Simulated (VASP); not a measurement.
A run of VASP 6.6.1 is set up as follows.

Contents of INCAR:

```
PREC = Accurate
ENCUT = 600
EDIFF = 1E-6
ISMEAR = 0
SIGMA = 0.1
LREAL = False
LASPH = True
NELM = 120
ALGO = Normal
ISIF = 2
LWAVE = False
LCHARG = False
GGA = PE
IVDW = 12
NBANDS = 12
GGA_COMPAT = False
```

File KPOINTS:

```
regular mesh
0
Gamma
  20 20 20
```

POSCAR

```
PN
1.0
    2.6429868548      0.0000000000      0.0000000000
    0.0000000000      2.6429868548      0.0000000000
    0.0000000000      0.0000000000      2.6429868548
P N
1 1
Direct
    0.0000000000      0.0000000000      0.0000000000
    0.5000000000      0.5000000000      0.5000000000
```

Potentials or basis: VASP PAW PBE potentials, release 64 (P, N).

Run with:

```console
$ cat potpaw_PBE.64/P/POTCAR potpaw_PBE.64/N/POTCAR > POTCAR
$ mpirun -np 1 vasp_std > vasp.out
```

Task: What does it give for the dispersion energy per atom?

Result: -0.357 eV.

Task: Predict the band gap on the k mesh.

Result: Zero (bands 5 and 6 overlap by 4.62 eV).

Task: Estimate the pressure.

Result: -0.4 GPa.

Time and hardware: the PBE+D3(BJ) single point behind this (2 atoms in its input) took 27 s of wall time on one MPI rank of Intel Xeon 8259CL. The host was shared with other jobs, which can slow a run.
